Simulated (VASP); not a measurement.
# MnS (F-43m) in VASP: a series of runs

The runs below take MnS through single point, with PBEsol.

Program: VASP 6.6.1. These are calculated values, not measurements. Logs are shortened: lines on timing, memory, paths and dates and some standing lists are left out, and cuts for length are marked.

### 1 The cell of the first run

Symmetry: F-43m, No. 216, cubic system. Conventional cell: a = 5.464 Å, b = 5.464 Å, c = 5.464 Å, α = 90.00°, β = 90.00°, γ = 90.00°. Within 3.1 Å of Mn (site symmetry -43m) lie 4 S at 2.37 Å. S (site symmetry -43m) has 4 Mn at 2.37 Å within 3.1 Å.

### 2 Single point, PBEsol, collinear spin, ferromagnetic start (20.40 Å³/atom)

INCAR

```
SYSTEM = MnS
PREC = Accurate
ENCUT = 520
EDIFF = 1E-6
ISMEAR = 0
SIGMA = 0.15
LREAL = .FALSE.
LASPH = .TRUE.
NELM = 150
ALGO = Normal
ISIF = 2
LWAVE = .FALSE.
LCHARG = .FALSE.
ISPIN = 2
MAGMOM = 0.438 0
LORBIT = 11
NUPDOWN = 0.4375
LMAXMIX = 4
GGA = PS
NBANDS = 20
```

KPOINTS

```
Automatic mesh
0
G
  16 16 16
  0 0 0
```

POSCAR

```
MnS
1.0
    0.0000000000      2.7322137930      2.7322137930
    2.7322137930      0.0000000000      2.7322137930
    2.7322137930      2.7322137930      0.0000000000
Mn S
1 1
Direct
    0.0000000000      0.0000000000      0.0000000000
    0.7500000000      0.7500000000      0.7500000000
```

Potentials or basis: VASP PAW PBE potentials, release 64 (Mn_pv, S).

The run is started by

```sh
$ cat potpaw_PBE.64/Mn_pv/POTCAR potpaw_PBE.64/S/POTCAR > POTCAR
$ mpirun -np 1 vasp_std > vasp.out
```

OUTCAR:

```text
SYSTEM = MnS
   PREC = Accurate
   ENCUT = 520
   EDIFF = 1E-6
   ISMEAR = 0
   LREAL = .FALSE.
   LASPH = .TRUE.
   NELM = 150
   ISIF = 2
   ISPIN = 2
   LORBIT = 11
   NUPDOWN = 0.4375
   GGA = PS

 ion  position               nearest neighbor table
   1  0.000  0.000  0.000-   2 2.37   2 2.37   2 2.37   2 2.37
   2  0.750  0.750  0.750-   1 2.37   1 2.37   1 2.37   1 2.37

  LATTYP: Found a face centered cubic cell.
 ALAT       =     5.4644275860

  Lattice vectors:

 A1 = (   0.0000000000,   2.7322137930,   2.7322137930)
 A2 = (   2.7322137930,   0.0000000000,   2.7322137930)
 A3 = (   2.7322137930,   2.7322137930,   0.0000000000)

Analysis of symmetry for initial positions (statically):
=====================================================================
 Subroutine PRICEL returns:
 Original cell was already a primitive cell.

 Routine SETGRP: Setting up the symmetry group for a
 face centered cubic supercell.

 Subroutine GETGRP returns: Found 24 space group operations
 (whereof 24 operations were pure point group operations)
 out of a pool of 48 trial point group operations.

The static configuration has the point symmetry T_d .

Analysis of symmetry for dynamics (positions and initial velocities):
=====================================================================
 Subroutine PRICEL returns:
 Original cell was already a primitive cell.

 Routine SETGRP: Setting up the symmetry group for a
 face centered cubic supercell.

 Subroutine GETGRP returns: Found 24 space group operations
 (whereof 24 operations were pure point group operations)
 out of a pool of 48 trial point group operations.

The dynamic configuration has the point symmetry T_d .

Analysis of structural, dynamic, and magnetic symmetry:
=====================================================================
 Subroutine PRICEL returns:
 Original cell was already a primitive cell.

 Routine SETGRP: Setting up the symmetry group for a
 face centered cubic supercell.

 Subroutine GETGRP returns: Found 24 space group operations
 (whereof 24 operations were pure point group operations)
 out of a pool of 48 trial point group operations.

The overall configuration has the point symmetry T_d .

 Subroutine INISYM returns: Found 24 space group operations
 (whereof 24 operations are pure point group operations),
 and found     1 'primitive' translations

----------------------------------------------------------------------------------------

                                     Primitive cell
[... 114 lines left out ...]
  Thomas-Fermi vector in A             =   2.402082
   LORBIT       =     11    0 simple, 1 ext, 2 COOP (PROOUT), +10 PAW based schemes
   GGA     = PS    functional components
   LHFCALC =     F    Hartree Fock is set to
   AEXX    =    0.0000 exact exchange contribution
   IVDW    =     0    specifies the selected vdW correction
   LEPSILON=     F    determine dielectric tensor
   LRPA    =     F    only Hartree local field effects (RPA)
 spin polarized calculation
 Gauss-broadening in eV      SIGMA  =   0.15
  energy-cutoff  :      520.00
  volume of cell :       40.79
 maximum number of plane-waves:      1121
 NGX is ok and might be reduce to    30

 number of electron      19.0000007 magnetization       0.4374998

 Free energy of the ion-electron system (eV)
  ---------------------------------------------------
  ext. energy  EPLUGINS =         0.00000000
  ---------------------------------------------------
  free energy    TOTEN  =       -13.71847537 eV

  energy without entropy =      -13.67783840  energy(sigma->0) =      -13.69815689

 E-fermi :   4.3942     XC(G=0):  -9.9742

 val. band max:        4.3882386306   @ k =  -0.3125   0.3750   0.0625
 cond. band min:       4.2897311131   @ k =  -0.2500   0.1875   0.0625
 fundamental gap:     -0.0985075175
 Fermi energy:         4.2858721500

 spin component 1

 k-point     1 :       0.0000    0.0000    0.0000
  band No.  band energies     occupation
      1     -43.5341      1.00000
      2     -43.5341      1.00000
      3     -43.5341      1.00000
      4      -9.5441      1.00000
      5       0.5334      1.00000
      6       0.5334      1.00000
[... 541 lines left out ...]
     19      17.7109      0.00000
     20      18.5933      0.00000

 [... further k-points ...]

 spin component 2

 k-point     1 :       0.0000    0.0000    0.0000
  band No.  band energies     occupation
      1     -43.0807      1.00000
      2     -43.0807      1.00000
      3     -43.0807      1.00000
      4      -9.5592      1.00000
      5       0.6103      1.00000
      6       0.6103      1.00000
[... 541 lines left out ...]
     19      17.7223      0.00000
     20      18.6307      0.00000

 [... further k-points ...]

------------------------ aborting loop because EDIFF is reached ----------------------------------------

  FORCE on cell =-STRESS in cart. coord.  units (eV):
  Direction    XX          YY          ZZ          XY          YZ          ZX
  --------------------------------------------------------------------------------------
  -------------------------------------------------------------------------------------
  Total       -5.8473533     -5.8473533     -5.8473533     -0.0000000      0.0000000      0.0000000
  in kB     -229.6655657   -229.6655657   -229.6655657     -0.0000000      0.0000000      0.0000000
  external PRESSURE =    -229.6655657 kB  Pullay stress =       0.0000000 kB

 VOLUME and BASIS-vectors are now :
 -----------------------------------------------------------------------------
  energy-cutoff  :      520.00
  volume of cell :       40.79
      direct lattice vectors                 reciprocal lattice vectors
     0.000000000  2.732213793  2.732213793    -0.183001785  0.183001785  0.183001785
     2.732213793  0.000000000  2.732213793     0.183001785 -0.183001785  0.183001785
     2.732213793  2.732213793  0.000000000     0.183001785  0.183001785 -0.183001785

 POSITION                                       TOTAL-FORCE (eV/Angst)
 -----------------------------------------------------------------------------------
      0.00000      0.00000      0.00000        -0.000000     -0.000000     -0.000000
      4.09832      4.09832      4.09832         0.000000      0.000000      0.000000
 -----------------------------------------------------------------------------------
    total drift:                                0.000000      0.000000      0.000001

  FREE ENERGIE OF THE ION-ELECTRON SYSTEM (eV)
  ---------------------------------------------------
  free  energy   TOTEN  =       -13.7184753728 eV

  energy  without entropy=      -13.6778384036  energy(sigma->0) =      -13.69815689

 total charge

# of ion       s       p       d       tot
------------------------------------------
    1        0.258   6.181   5.125  11.564
    2        1.311   2.294   0.000   3.605
--------------------------------------------------
tot          1.570   8.474   5.125  15.169

 magnetization (x)

# of ion       s       p       d       tot
------------------------------------------
    1        0.007   0.003   0.441   0.451
    2       -0.001  -0.021   0.000  -0.023
--------------------------------------------------
tot          0.006  -0.019   0.441   0.428
```

OSZICAR:

```text
N       E                     dE             d eps       ncg     rms          rms(c)
DAV:   1     0.151138321180E+03    0.15114E+03   -0.10009E+04 11720   0.938E+02
DAV:   2    -0.723610937386E+01   -0.15837E+03   -0.15072E+03 12176   0.276E+02
DAV:   3    -0.153907384659E+02   -0.81546E+01   -0.80336E+01 13364   0.677E+01
DAV:   4    -0.154996040233E+02   -0.10887E+00   -0.10878E+00 13168   0.813E+00
DAV:   5    -0.155013566254E+02   -0.17526E-02   -0.17525E-02 13220   0.109E+00    0.122E+01
DAV:   6    -0.168844611934E+02   -0.13831E+01   -0.18438E+01 12780   0.450E+01    0.189E+01
DAV:   7    -0.138065321691E+02    0.30779E+01   -0.12868E+01 12760   0.348E+01    0.365E+00
DAV:   8    -0.137186508103E+02    0.87881E-01   -0.27629E-01 13240   0.457E+00    0.864E-01
DAV:   9    -0.137187009324E+02   -0.50122E-04   -0.28721E-02 12968   0.119E+00    0.512E-01
DAV:  10    -0.137185860585E+02    0.11487E-03   -0.51781E-04 13568   0.204E-01    0.143E-01
DAV:  11    -0.137184824959E+02    0.10356E-03   -0.19906E-04 13104   0.858E-02    0.987E-02
DAV:  12    -0.137184766506E+02    0.58453E-05   -0.74951E-05 16688   0.704E-02    0.547E-02
DAV:  13    -0.137184742971E+02    0.23535E-05   -0.19873E-05 12936   0.428E-02    0.150E-02
DAV:  14    -0.137184753583E+02   -0.10612E-05   -0.28388E-06 13048   0.143E-02    0.501E-03
DAV:  15    -0.137184753728E+02   -0.14584E-07   -0.93725E-08  6724   0.278E-03
   1 F= -.13718475E+02 E0= -.13698157E+02  d E =-.406370E-01  mag=     0.4375
```

Wall time 1.7 min (1 thread of Intel Xeon 6975P-C (Granite Rapids), shared host); peak memory 0.31 GiB.

Results:

```yaml
Free_energy: -13.7185 eV
Pressure: -23.0 GPa
Net_moment: 0.44 μB per cell
Site_moments: Mn +0.45; S -0.02 μB
Valence_electrons_inside_the_program's_atomic_spheres: Mn 11.56; S 3.60
```

Caveat: the cell stands under tension; the PAW data sets were made with another functional, which shifts forces and pressure a little; the total moment is fixed, so each spin has its own Fermi level and the state may be an excited one; a cell with one magnetic atom can't hold antiferromagnetic order, which such compounds often take.

### 3 Single point, PBEsol, collinear spin, ferromagnetic start (22.10 Å³/atom)

This run uses another cell than the first one, of 22.10 Å³/atom.

INCAR, as its differences from that of step 2:

```diff
@@ -3,3 +3,3 @@
 ENCUT = 520
-EDIFF = 1E-6
+EDIFF = 1E-7
 ISMEAR = 0
@@ -14,5 +14,5 @@
 ISPIN = 2
-MAGMOM = 0.438 0
+MAGMOM = 1.312 0
 LORBIT = 11
-NUPDOWN = 0.4375
+NUPDOWN = 1.3125
 LMAXMIX = 4
```

KPOINTS is that of step 2.

POSCAR

```
MnS
1.0
    0.0000000000      2.8061091103      2.8061091103
    2.8061091103      0.0000000000      2.8061091103
    2.8061091103      2.8061091103      0.0000000000
Mn S
1 1
Direct
    0.0000000000      0.0000000000      0.0000000000
    0.7500000000      0.7500000000      0.7500000000
```

Potentials or basis: VASP PAW PBE potentials, release 64 (Mn_pv, S).

The run is started by

```sh
$ cat potpaw_PBE.64/Mn_pv/POTCAR potpaw_PBE.64/S/POTCAR > POTCAR
$ mpirun -np 1 vasp_std > vasp.out
```

OUTCAR:

```text
SYSTEM = MnS
   PREC = Accurate
   ENCUT = 520
   EDIFF = 1E-7
   ISMEAR = 0
   LREAL = .FALSE.
   LASPH = .TRUE.
   NELM = 150
   ISIF = 2
   ISPIN = 2
   LORBIT = 11
   NUPDOWN = 1.3125
   GGA = PS

 ion  position               nearest neighbor table
   1  0.000  0.000  0.000-   2 2.43   2 2.43   2 2.43   2 2.43
   2  0.750  0.750  0.750-   1 2.43   1 2.43   1 2.43   1 2.43

  LATTYP: Found a face centered cubic cell.
 ALAT       =     5.6122182206

  Lattice vectors:

 A1 = (   0.0000000000,   2.8061091103,   2.8061091103)
 A2 = (   2.8061091103,   0.0000000000,   2.8061091103)
 A3 = (   2.8061091103,   2.8061091103,   0.0000000000)

[... 1319 lines left out ...]
 -----------------------------------------------------------------------------
  energy-cutoff  :      520.00
  volume of cell :       44.19
      direct lattice vectors                 reciprocal lattice vectors
     0.000000000  2.806109110  2.806109110    -0.178182665  0.178182665  0.178182665
     2.806109110  0.000000000  2.806109110     0.178182665 -0.178182665  0.178182665
     2.806109110  2.806109110  0.000000000     0.178182665  0.178182665 -0.178182665

 POSITION                                       TOTAL-FORCE (eV/Angst)
 -----------------------------------------------------------------------------------
      0.00000      0.00000      0.00000         0.000000      0.000000      0.000000
      4.20916      4.20916      4.20916        -0.000000     -0.000000     -0.000000
 -----------------------------------------------------------------------------------
    total drift:                                0.000000      0.000000      0.000000

  FREE ENERGIE OF THE ION-ELECTRON SYSTEM (eV)
  ---------------------------------------------------
  free  energy   TOTEN  =       -13.3694057234 eV

  energy  without entropy=      -13.3110560144  energy(sigma->0) =      -13.34023087

 total charge

# of ion       s       p       d       tot
------------------------------------------
    1        0.240   6.157   5.078  11.476
    2        1.316   2.276   0.000   3.591
--------------------------------------------------
tot          1.556   8.433   5.078  15.067

 magnetization (x)

# of ion       s       p       d       tot
------------------------------------------
    1        0.015   0.006   1.364   1.385
    2       -0.001  -0.086   0.000  -0.087
--------------------------------------------------
tot          0.014  -0.080   1.364   1.298
```

OSZICAR:

```text
N       E                     dE             d eps       ncg     rms          rms(c)
DAV:   1     0.149872951090E+03    0.14987E+03   -0.10052E+04 11748   0.929E+02
DAV:   2    -0.673718231001E+01   -0.15661E+03   -0.14889E+03 12092   0.271E+02
DAV:   3    -0.149673777925E+02   -0.82302E+01   -0.81053E+01 13420   0.669E+01
DAV:   4    -0.150820296200E+02   -0.11465E+00   -0.11455E+00 13224   0.823E+00
DAV:   5    -0.150839539954E+02   -0.19244E-02   -0.19243E-02 13216   0.113E+00    0.114E+01
DAV:   6    -0.163398031605E+02   -0.12558E+01   -0.17323E+01 12836   0.431E+01    0.188E+01
DAV:   7    -0.134388873552E+02    0.29009E+01   -0.10968E+01 12784   0.342E+01    0.342E+00
DAV:   8    -0.133699928711E+02    0.68894E-01   -0.22905E-01 13208   0.372E+00    0.129E+00
DAV:   9    -0.133709113041E+02   -0.91843E-03   -0.25493E-02 13856   0.102E+00    0.583E-01
DAV:  10    -0.133695351972E+02    0.13761E-02   -0.36535E-03 12932   0.630E-01    0.153E-01
DAV:  11    -0.133693830237E+02    0.15217E-03   -0.49284E-04 13912   0.162E-01    0.901E-02
DAV:  12    -0.133693998538E+02   -0.16830E-04   -0.13448E-04 14308   0.691E-02    0.618E-02
DAV:  13    -0.133694024872E+02   -0.26334E-05   -0.13460E-05 12844   0.246E-02    0.323E-02
DAV:  14    -0.133694055206E+02   -0.30333E-05   -0.77772E-06 12832   0.179E-02    0.559E-03
DAV:  15    -0.133694057488E+02   -0.22828E-06   -0.56299E-07 13476   0.529E-03    0.420E-03
DAV:  16    -0.133694057234E+02    0.25458E-07   -0.73166E-08 10260   0.240E-03
   1 F= -.13369406E+02 E0= -.13340231E+02  d E =-.583497E-01  mag=     1.3125
```

stdout:

```text
POSCAR found type information on POSCAR MnS
 POSCAR found :  2 types and       2 ions
 scaLAPACK will be used
 -----------------------------------------------------------------------------
|                                                                             |
|                                                                             |
|     You enforced a specific xc type in the INCAR file but a different       |
|     I HOPE YOU KNOW WHAT YOU ARE DOING!                                     |
|                                                                             |
 -----------------------------------------------------------------------------

 LDA part: xc-table for (Slater+PW92), standard interpolation
 POSCAR, INCAR and KPOINTS ok, starting setup
 FFT: planning ... GRIDC
 FFT: planning ... GRID_SOFT
 FFT: planning ... GRID
 WAVECAR not read
 entering main loop
```

It took 1.9 min on 1 thread of Intel Xeon 6975P-C (Granite Rapids), shared host; peak memory 0.33 GiB.

What came out:

```
Free energy                                           : -13.3694 eV
Pressure                                              : -22.0 GPa
Net moment                                            : 1.31 μB per cell
Site moments                                          : Mn +1.39; S -0.09 μB
Valence electrons inside the program's atomic spheres : Mn 11.48; S 3.59
```

Caveat: the cell stands under tension; the PAW data sets were made with another functional, which shifts forces and pressure a little; the total moment is fixed, so each spin has its own Fermi level and the state may be an excited one; a cell with one magnetic atom can't hold antiferromagnetic order, which such compounds often take.
